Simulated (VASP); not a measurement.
# HPbNO4: single point with PBE

The system is HPbNO4.

```
H Pb N O
1.0
     3.85404    0.14384    0.09012
    -0.25320    5.52698    0.16471
    -0.48197   -1.92720    5.72025
H Pb N O
1 1 1 4
Direct
  0.10913 0.65718 0.54463
  0.61029 0.52127 0.15100
  0.91580 0.96263 0.95867
  0.01384 0.13639 0.88084
  0.72398 0.01057 0.12858
  0.00389 0.73732 0.87043
  0.11927 0.59324 0.37651
```

* Program: VASP 6.6.1
* Task: single point
* Functional: PBE
* Potentials or basis: VASP PAW PBE potentials, release 64 (H_h, Pb_d, N_h, O_h)
* Cutoff: 1340 eV
* k mesh: 5 × 3 × 3
* Occupations: fermi-dirac, width 0.05 eV
* Spin: no spin polarisation

| Property | Result |
| --- | --- |
| Pressure | -0.2 GPa |
| Largest force | 0.020 eV/Å |
| Band gap on the k mesh | 3.22 eV (least direct gap 3.33 eV) |

Forces in eV/Å, atoms in the order of the input:
```
H    0.000 -0.001  0.002
Pb  -0.008  0.000 -0.018
N    0.009 -0.006 -0.010
O   -0.001 -0.002  0.003
O   -0.005  0.000  0.003
O   -0.003  0.008  0.006
O    0.008  0.001  0.014
```

Stress tensor (GPa, compression positive):
```
-0.15  0.01  0.03
 0.01 -0.22  0.02
 0.03  0.02 -0.14
```

Levels at points of the mesh, in eV from the valence-band top:
```
           k point  band 18  band 19  band 20  band 21  band 22  band 23  band 24  band 25  band 26  band 27
(0.00, 0.00, 0.00)    -1.82    -1.64    -1.42    -0.64    -0.36     3.55     4.43     5.89     6.08     7.92
```

Run time: 3.5 min on 1 thread of Intel(R) Xeon(R) Platinum 8559C (Emerald Rapids) (shared host), peak memory 0.75 GiB.

Caveat: spin-orbit coupling is left out, which moves the levels of the heavy elements. A k mesh can miss the band edges.
